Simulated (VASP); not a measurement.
The system is CsNdBr4.

```
Cs Nd Br
1.0
     0.00000    4.78803    4.78803
     4.78803    0.00000    4.78803
     4.78803    4.78803    0.00000
Cs Nd Br
1 1 4
Direct
  0.75000 0.75000 0.75000
  0.00000 0.00000 0.00000
  0.87545 0.37485 0.37485
  0.37485 0.37485 0.37485
  0.37485 0.87545 0.37485
  0.37485 0.37485 0.87545
```

The cell was built from a structure type or drawn by symmetry, and may not be a known phase.

- Program: VASP 6.6.1
- Task: relaxation of cell and atoms
- Functional: PBE
- Potentials or basis: VASP PAW PBE potentials, release 64 (Cs_sv, Nd_3, Br), 4f in core
- Cutoff: 500 eV
- k mesh: 8 × 8 × 8
- Occupations: gaussian, width 0.1 eV
- Spin: no spin polarisation

At the start: pressure -1.8 GPa; volume 36.59 Å³/atom.

Where does the relaxation end?

Over 4 steps the energy falls by 20.5 meV/atom and the volume is 33.33 Å³/atom (-8.9 %); space group F-43m (No. 216, to 0.1 Å) before and after.

Step by step:
| step | energy change (eV) | largest force (eV/Å) | pressure (GPa) | volume (Å³) |
| --- | --- | --- | --- | --- |
| 1 | 0.0000 | 0.0113 | -1.84 | 219.53 |
| 2 | -0.1077 | 0.0031 | -0.72 | 206.45 |
| 3 | -0.1227 | 0.0011 | -0.06 | 200.48 |
| 4 | -0.1228 | 0.0014 | 0.00 | 199.96 |

Final structure:
```
CELL_PARAMETERS angstrom
0.00000 4.64126 4.64126
4.64126 0.00000 4.64126
4.64126 4.64126 0.00000
ATOMIC_POSITIONS crystal
Cs 0.75000 0.75000 0.75000
Nd 0.00000 0.00000 0.00000
Br 0.87561 0.37480 0.37480
Br 0.37480 0.37480 0.37480
Br 0.37480 0.87561 0.37480
Br 0.37480 0.37480 0.87561
```

Caveat: the run has no spin polarisation.

Time and hardware: the PBE cell relaxation behind this (6 atoms in its input) needed 14 min of wall time on one MPI rank of Intel Xeon Platinum 8259CL (Skylake/Cascade Lake). Command: `mpirun -np 1 vasp_std > vasp.out`. The host was shared, so the time is rough.
